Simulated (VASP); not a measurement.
# ZrS (Fm-3m) in VASP: notebook

Runs on ZrS. Level: LDA. Tasks: single point, relaxation of cell and atoms.

Program: VASP 6.6.1. These are calculated values, not measurements. Logs are shortened: lines on timing, memory, paths and dates and some standing lists are left out, and cuts for length are marked.

## Step 1: The cell of the first run

The structure is cubic, space group Fm-3m (No. 225). Conventional cell: a = 5.136 Å, b = 5.136 Å, c = 5.136 Å, α = 90.00°, β = 90.00°, γ = 90.00°. Within 3.4 Å of Zr (site symmetry m-3m) lie 6 S at 2.57 Å. Within 3.4 Å of S (site symmetry m-3m) lie 6 Zr at 2.57 Å.

## Step 2: Single point, LDA

Input file INCAR:

```
SYSTEM = ZrS
ALGO = Normal
EDIFF = 1E-6
ENCUT = 500
GGA = CA
GGA_COMPAT = .False.
ISIF = 2
ISMEAR = -1
LASPH = .True.
LCHARG = .False.
LREAL = .False.
LWAVE = .False.
NBANDS = 16
NELM = 120
PREC = Accurate
SIGMA = 0.15
```

Input file KPOINTS:

```
k-points
0
Gamma
  14 14 14
  0 0 0
```

Input file POSCAR:

```
ZrS
1.0
    0.0000000000      2.5682488105      2.5682488105
    2.5682488105      0.0000000000      2.5682488105
    2.5682488105      2.5682488105      0.0000000000
Zr S
1 1
Direct
    0.0000000000      0.0000000000      0.0000000000
    0.5000000000      0.5000000000      0.5000000000
```

Potentials or basis: VASP PAW LDA potentials, release 64 (Zr_sv, S).

The run is started by

```console
$ cat potpaw_LDA.64/Zr_sv/POTCAR potpaw_LDA.64/S/POTCAR > POTCAR
$ mpirun -np 1 vasp_std > vasp.out
```

OUTCAR:

```text
SYSTEM = ZrS
   EDIFF = 1E-6
   ENCUT = 500
   GGA = CA
   ISIF = 2
   ISMEAR = -1
   LASPH = .True.
   LREAL = .False.
   NELM = 120
   PREC = Accurate

 ion  position               nearest neighbor table
   1  0.000  0.000  0.000-   2 2.57   2 2.57   2 2.57   2 2.57   2 2.57   2 2.57
   2  0.500  0.500  0.500-   1 2.57   1 2.57   1 2.57   1 2.57   1 2.57   1 2.57

  LATTYP: Found a face centered cubic cell.
 ALAT       =     5.1364976210

  Lattice vectors:

 A1 = (   0.0000000000,   2.5682488105,   2.5682488105)
 A2 = (   2.5682488105,   0.0000000000,   2.5682488105)
 A3 = (   2.5682488105,   2.5682488105,   0.0000000000)

Analysis of symmetry for initial positions (statically):
=====================================================================
 Subroutine PRICEL returns:
 Original cell was already a primitive cell.

 Routine SETGRP: Setting up the symmetry group for a
 face centered cubic supercell.

 Subroutine GETGRP returns: Found 48 space group operations
 (whereof 48 operations were pure point group operations)
 out of a pool of 48 trial point group operations.

The static configuration has the point symmetry O_h .

Analysis of symmetry for dynamics (positions and initial velocities):
=====================================================================
 Subroutine PRICEL returns:
 Original cell was already a primitive cell.

 Routine SETGRP: Setting up the symmetry group for a
 face centered cubic supercell.

 Subroutine GETGRP returns: Found 48 space group operations
 (whereof 48 operations were pure point group operations)
 out of a pool of 48 trial point group operations.

The dynamic configuration has the point symmetry O_h .

 Subroutine INISYM returns: Found 48 space group operations
 (whereof 48 operations are pure point group operations),
 and found     1 'primitive' translations

----------------------------------------------------------------------------------------

                                     Primitive cell

  volume of cell :      33.8798

  direct lattice vectors                    reciprocal lattice vectors
     0.000000000  2.568248811  2.568248811    -0.194685187  0.194685187  0.194685187
     2.568248811  0.000000000  2.568248811     0.194685187 -0.194685187  0.194685187
     2.568248811  2.568248811  0.000000000     0.194685187  0.194685187 -0.194685187

  length of vectors
     3.632052299  3.632052299  3.632052299     0.337204635  0.337204635  0.337204635

  position of ions in fractional coordinates (direct lattice)
     0.000000000  0.000000000  0.000000000
     0.500000000  0.500000000  0.500000000

  ion indices of the primitive-cell ions
   primitive index   ion index
                 1           1
                 2           2

----------------------------------------------------------------------------------------

 KPOINTS: k-points

Automatic generation of k-mesh.
 Grid dimensions read from file:
 generate k-points for:   14   14   14

 Generating k-lattice:

  Cartesian coordinates                     Fractional coordinates (reciprocal lattice)
    -0.013906085  0.013906085  0.013906085     0.071428571  0.000000000  0.000000000
     0.013906085 -0.013906085  0.013906085     0.000000000  0.071428571  0.000000000
     0.013906085  0.013906085 -0.013906085     0.000000000  0.000000000  0.071428571

  Length of vectors
     0.024086045  0.024086045  0.024086045

  Shift w.r.t. Gamma in fractional coordinates (k-lattice)
     0.000000000  0.000000000  0.000000000

 Subroutine IBZKPT returns following result:
 ===========================================

 Found    104 irreducible k-points:

 Following reciprocal coordinates:
            Coordinates               Weight
  0.000000  0.000000  0.000000      1.000000
  0.071429  0.000000  0.000000      8.000000
  0.142857  0.000000  0.000000      8.000000
  0.214286  0.000000  0.000000      8.000000
  0.285714  0.000000  0.000000      8.000000
  0.357143  0.000000  0.000000      8.000000
[... 16 lines left out ...]
  0.214286  0.142857  0.000000     24.000000
  0.285714  0.142857  0.000000     24.000000
 [... further k-points ...]
   k-points           NKPTS =    104   k-points in BZ     NKDIM =    104   number of bands    NBANDS=     16
   number of dos      NEDOS =    301   number of ions     NIONS =      2
   total plane-waves  NPLWV =  21952
   dimension x,y,z NGX =    28 NGY =   28 NGZ =   28
   dimension x,y,z NGXF=    56 NGYF=   56 NGZF=   56
   ions per type =               1   1
   NGX,Y,Z   is equivalent  to a cutoff of  12.82, 12.82, 12.82 a.u.
   NGXF,Y,Z  is equivalent  to a cutoff of  25.63, 25.63, 25.63 a.u.
 SYSTEM =  ZrS
   PREC   = accura    normal or accurate (medium, high low for compatibility)
   ISTART =      0    job   : 0-new  1-cont  2-samecut
   ICHARG =      2    charge: 1-file 2-atom 10-const
   ISPIN  =      1    spin polarized calculation?
   LNONCOLLINEAR =      F non collinear calculations
   LSORBIT =      F    spin-orbit coupling
   LASPH  =      T    aspherical Exc in radial PAW
   ENCUT  =  500.0 eV  36.75 Ry    6.06 a.u.   6.62  6.62  6.62*2*pi/ulx,y,z
   NELM   =    120;   NELMIN=  2; NELMDL= -5     # of ELM steps
   EDIFF  = 0.1E-05   stopping-criterion for ELM
   LREAL  =      F    real-space projection
   EDIFFG = 0.1E-04   stopping-criterion for IOM
   NSW    =      0    number of steps for IOM
   IBRION =     -1    ionic relax: 0-MD 1-quasi-New 2-CG
   NFREE  =      0    steps in history (QN), initial steepest desc. (CG)
   ISIF   =      2    stress and relaxation
   ISYM   =      2    0-nonsym 1-usesym 2-fastsym
   POTIM  = 0.5000    time-step for ionic-motion
   TEBEG  =    0.0;   TEEND  =   0.0 temperature during run
   PSTRESS=    0.0 pullay stress
   NELECT =      18.0000    total number of electrons
   NUPDOWN=      -1.0000    fix difference up-down
   EMIN   =  10.00;   EMAX   =-10.00  energy-range for DOS
   EFERMI =   0.00;   METHOD = LEGACY
   ISMEAR =    -1;   SIGMA  =   0.15  broadening in eV -4-tet -1-fermi 0-gaus
   EFERMI_NEDOS =   21; number of points for ismear=-14 and -15
   IALGO  =     38    algorithm
   IMIX   =      4    mixing-type and parameters
     AMIX     =   0.40;   BMIX     =  1.00
     AMIX_MAG =   1.60;   BMIX_MAG =  1.00
  volume/ion in A,a.u.               =      16.94       114.32
  Fermi-wavevector in a.u.,A,eV,Ry     =   1.325924  2.505633 23.920049  1.758074
  Thomas-Fermi vector in A             =   2.455349
   LORBIT       =      0    0 simple, 1 ext, 2 COOP (PROOUT), +10 PAW based schemes
   GGA     = CA    functional components
   LHFCALC =     F    Hartree Fock is set to
   AEXX    =    0.0000 exact exchange contribution
   IVDW    =     0    specifies the selected vdW correction
   LEPSILON=     F    determine dielectric tensor
   LRPA    =     F    only Hartree local field effects (RPA)
 non-spin polarized calculation
  energy-cutoff  :      500.00
  volume of cell :       33.88
 maximum number of plane-waves:       883
   NGX = 13   NGY = 13   NGZ = 13

 number of electron      17.9999999 magnetization

 Free energy of the ion-electron system (eV)
  ---------------------------------------------------
  ext. energy  EPLUGINS =         0.00000000
  ---------------------------------------------------
  free energy    TOTEN  =       -17.20648565 eV

  energy without entropy =      -17.11288319  energy(sigma->0) =      -17.15968442

 E-fermi :  11.3448     XC(G=0): -11.8485

 val. band max:       11.3409062784   @ k =   0.0714   0.0714   0.0000
 cond. band min:      11.3498205525   @ k =  -0.2857   0.0714   0.0000
 fundamental gap:      0.0089142741
 Fermi energy:        11.3448445661

 k-point     1 :       0.0000    0.0000    0.0000
  band No.  band energies     occupation
      1     -38.1848      2.00000
      2     -16.3043      2.00000
      3     -16.3043      2.00000
      4     -16.3043      2.00000
      5      -4.6768      2.00000
      6       7.8668      2.00000
[... 8 lines left out ...]
     15      18.5856      0.00000
     16      24.3818      0.00000

 k-point     2 :       0.0714    0.0000    0.0000
  band No.  band energies     occupation
      1     -38.1829      2.00000
      2     -16.3286      2.00000
      3     -16.3063      2.00000
      4     -16.3063      2.00000
      5      -4.6014      2.00000
      6       7.4290      2.00000
[... 8 lines left out ...]
     15      18.8284      0.00000
     16      23.8721      0.00000

 k-point     3 :       0.1429    0.0000    0.0000
  band No.  band energies     occupation
      1     -38.1778      2.00000
      2     -16.3957      2.00000
      3     -16.3118      2.00000
      4     -16.3118      2.00000
      5      -4.3851      2.00000
      6       6.5143      2.00000
[... 8 lines left out ...]
     15      19.4359      0.00000
     16      22.8813      0.00000

 k-point     4 :       0.2143    0.0000    0.0000
  band No.  band energies     occupation
      1     -38.1703      2.00000
      2     -16.4906      2.00000
      3     -16.3198      2.00000
      4     -16.3198      2.00000
      5      -4.0571      2.00000
      6       5.5054      2.00000
[... 8 lines left out ...]
     15      19.8461      0.00000
     16      22.0013      0.00000

 k-point     5 :       0.2857    0.0000    0.0000
  band No.  band energies     occupation
      1     -38.1619      2.00000
      2     -16.5932      2.00000
      3     -16.3287      2.00000
      4     -16.3287      2.00000
      5      -3.6648      2.00000
      6       4.5609      2.00000
[... 8 lines left out ...]
     15      19.8885      0.00000
     16      20.5996      0.00000

 k-point     6 :       0.3571    0.0000    0.0000
  band No.  band energies     occupation
      1     -38.1544      2.00000
      2     -16.6832      2.00000
      3     -16.3366      2.00000
      4     -16.3366      2.00000
      5      -3.2748      2.00000
      6       3.7766      2.00000
[... 8 lines left out ...]
     15      19.2606      0.00000
     16      19.2606      0.00000
[... 267 lines left out ...]
 k-point    21 :      -0.0714    0.0714    0.0000
  band No.  band energies     occupation
      1     -38.1800      2.00000
      2     -16.3617      2.00000
      3     -16.3186      2.00000
      4     -16.3055      2.00000
      5      -4.4812      2.00000
      6       6.7930      2.00000
[... 8 lines left out ...]
     15      19.1994      0.00000
     16      22.9886      0.00000

 k-point    22 :       0.1429    0.1429    0.0000
  band No.  band energies     occupation
      1     -38.1754      2.00000
      2     -16.3895      2.00000
      3     -16.3311      2.00000
      4     -16.3311      2.00000
      5      -4.3220      2.00000
      6       5.7884      2.00000
[... 8 lines left out ...]
     15      19.7766      0.00000
     16      22.4203      0.00000

 k-point    23 :       0.2143    0.1429    0.0000
  band No.  band energies     occupation
      1     -38.1699      2.00000
      2     -16.4488      2.00000
      3     -16.3438      2.00000
      4     -16.3391      2.00000
      5      -4.1195      2.00000
      6       5.2203      2.00000
[... 8 lines left out ...]
     15      20.2868      0.00000
     16      21.5854      0.00000

 k-point    24 :       0.2857    0.1429    0.0000
  band No.  band energies     occupation
      1     -38.1626      2.00000
      2     -16.5313      2.00000
      3     -16.3553      2.00000
      4     -16.3477      2.00000
      5      -3.8396      2.00000
      6       4.6903      2.00000
[... 8 lines left out ...]
     15      19.9990      0.00000
     16      20.6961      0.00000

 [... further k-points ...]
[... 5 lines left out ...]
  --------------------------------------------------------------------------------------
  -------------------------------------------------------------------------------------
  Total        0.0593810      0.0593810      0.0593810      0.0000000      0.0000000      0.0000000
  in kB        2.8081264      2.8081264      2.8081264      0.0000000      0.0000000      0.0000000
  external PRESSURE =       2.8081264 kB  Pullay stress =       0.0000000 kB

 VOLUME and BASIS-vectors are now :
 -----------------------------------------------------------------------------
  energy-cutoff  :      500.00
  volume of cell :       33.88
      direct lattice vectors                 reciprocal lattice vectors
     0.000000000  2.568248811  2.568248811    -0.194685187  0.194685187  0.194685187
     2.568248811  0.000000000  2.568248811     0.194685187 -0.194685187  0.194685187
     2.568248811  2.568248811  0.000000000     0.194685187  0.194685187 -0.194685187

 POSITION                                       TOTAL-FORCE (eV/Angst)
 -----------------------------------------------------------------------------------
      0.00000      0.00000      0.00000        -0.000000     -0.000000     -0.000000
      2.56825      2.56825      2.56825         0.000000      0.000000      0.000000
 -----------------------------------------------------------------------------------
    total drift:                                0.000000      0.000000      0.000000

  FREE ENERGIE OF THE ION-ELECTRON SYSTEM (eV)
  ---------------------------------------------------
  free  energy   TOTEN  =       -17.2064856474 eV

  energy  without entropy=      -17.1128831863  energy(sigma->0) =      -17.15968442
```

Wall time 33 s (1 thread of Intel Xeon (Emerald Rapids), shared host); peak memory 0.18 GiB.

Results:

| Item | Value |
| --- | --- |
| Free energy | -17.2065 eV |
| Pressure | 0.3 GPa |
| Band gap on the k mesh | zero (bands 9 and 10 overlap by 3.12 eV) |

Levels at points of the mesh, in eV from the Fermi level:
| k point | band 6 | band 7 | band 8 | band 9 | band 10 | band 11 | band 12 | band 13 |
| --- | --- | --- | --- | --- | --- | --- | --- | --- |
| (0.00, 0.00, 0.00) | -3.48 | -3.48 | -3.48 | -1.49 | -1.49 | -1.49 | -0.75 | -0.75 |
| (0.50, 0.00, 0.00) | -8.29 | -6.18 | -6.18 | 1.62 | 1.62 | 2.01 | 2.02 | 6.03 |
| (0.50, 0.50, 0.00) | -6.28 | -4.43 | -4.43 | -3.74 | 0.55 | 2.62 | 2.62 | 3.11 |

## Step 3: Relaxation of cell and atoms, LDA

This run uses another cell than the first one, of 17.27 Å³/atom.

Input file INCAR:

```
PREC     = Accurate       # precision mode
ENCUT    = 500            # plane-wave cutoff, eV
EDIFF    = 1E-7           # SCF threshold, eV
ISMEAR   = -1             # smearing method
SIGMA    = 0.15           # smearing width, eV
LREAL    = F              # projectors in reciprocal space
LASPH    = T              # aspherical terms in the spheres
NELM     = 120            # most SCF steps
ALGO     = Normal         # electronic algorithm
ISIF     = 3              # what is computed and relaxed
LWAVE    = F              # write WAVECAR
LCHARG   = F              # write CHGCAR
GGA      = CA             # functional
IBRION   = 2              # ionic algorithm
NSW      = 80             # ionic steps
EDIFFG   = -0.001         # ionic threshold
GGA_COMPAT= F            
NELMIN   = 4
```

Input file KPOINTS:

```
Automatic mesh
0
Gamma
  14 14 14
```

Input file POSCAR:

```
ZrS
1.0
    0.0000000000      2.5845856158      2.5845856158
    2.5845856158      0.0000000000      2.5845856158
    2.5845856158      2.5845856158      0.0000000000
Zr S
1 1
Direct
    0.0000000000      0.0000000000      0.0000000000
    0.5000000000      0.5000000000      0.5000000000
```

Potentials or basis: VASP PAW LDA potentials, release 64 (Zr_sv, S).

The run is started by

```console
$ cat potpaw_LDA.64/Zr_sv/POTCAR potpaw_LDA.64/S/POTCAR > POTCAR
$ mpirun -np 1 vasp_std > vasp.out
```

Run time: 2.1 min. Hardware: 1 thread of Intel Xeon (Emerald Rapids), shared host; peak memory 0.18 GiB.

Results (log left out):

```
Free energy                           : -17.2069 eV
Relaxed volume                        : 16.97 Å³/atom
Relaxed cell                          : a = 3.634 Å, b = 3.634 Å, c = 3.634 Å, α = 60.00°, β = 60.00°, γ = 60.00°
Space group after relaxing (to 0.1 Å) : Fm-3m (No. 225)
Energy gained by relaxing             : 2.4 meV/atom
Ionic steps                           : 6
Pressure after relaxing               : 0.0 GPa
```

The path:
```csv
step,energy change (eV),largest force (eV/Å),pressure (GPa),volume (Å³)
1,0.0000,0.0000,-2.57,34.53
2,0.0040,0.0000,3.74,33.16
3,-0.0048,0.0000,-0.02,33.94
4,-0.0048,0.0000,0.04,33.93
5,-0.0048,0.0000,-0.04,33.95
6,-0.0048,0.0000,0.00,33.94
```

Final structure:
```
CELL_PARAMETERS angstrom
0.00000 2.56970 2.56970
2.56970 0.00000 2.56970
2.56970 2.56970 0.00000
ATOMIC_POSITIONS crystal
Zr 0.00000 0.00000 0.00000
S 0.50000 0.50000 0.50000
```

Levels at points of the mesh, in eV from the Fermi level:
```tsv
k point	band 6	band 7	band 8	band 9	band 10	band 11	band 12	band 13
(0.00, 0.00, 0.00)	-3.48	-3.48	-3.48	-1.49	-1.49	-1.49	-0.75	-0.75
(0.50, 0.00, 0.00)	-8.29	-6.18	-6.18	1.62	1.62	2.01	2.02	6.02
(0.50, 0.50, 0.00)	-6.28	-4.43	-4.43	-3.73	0.54	2.61	2.61	3.10
```

Caveat: the highest band is partly filled, so the run has too few bands. LDA usually gives volumes a few per cent too small.
